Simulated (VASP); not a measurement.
Input of a VASP 6.6.1 run:

Contents of INCAR:

```
PREC = Accurate ; ENCUT = 600
EDIFF = 1E-6 ; ISMEAR = 0
SIGMA = 0.1 ; LREAL = F
LASPH = T ; NELM = 120
ALGO = Normal ; ISIF = 2
LWAVE = F ; LCHARG = F
NBANDS = 13 ; GGA_COMPAT = F
```

File KPOINTS:

```
Automatic mesh
0
Gamma
  8 8 8
```

POSCAR

```
O
1.0
    0.0000000000      2.1075500000      3.3448500000
    1.4783500000      0.0000000000      3.3448500000
    1.4783500000      2.1075500000      0.0000000000
O
2
Direct
    0.0871000000      0.0871000000      0.9129000000
    0.9129000000      0.9129000000      0.0871000000
```

Potentials or basis: VASP PAW LDA potentials, release 64 (O).

The run is started by

```console
$ cat potpaw_LDA.64/O/POTCAR > POTCAR
$ mpirun -np 1 vasp_std > vasp.out
```

(1) What does it give for the largest force?

(2) Estimate the band gap on the k mesh.

(3) What does it give for the pressure?

## Answers

(1) 4.955 eV/Å.

(2) zero (bands 6 and 7 overlap by 1.81 eV).

(3) 8.2 GPa.

Caveat: the standard files for N, O and F lose accuracy on very short bonds; spin is off for a triplet molecule; the stress differs along the axes, from -14 to 48 GPa; forces of over 1 eV/Å act on the atoms, so gaps and moduli don't describe the material at rest.

Time and hardware: the LDA single point behind this (2 atoms in its input) needed 16 s of wall time on one MPI rank of Intel Xeon 8481C. The host was shared with other jobs.
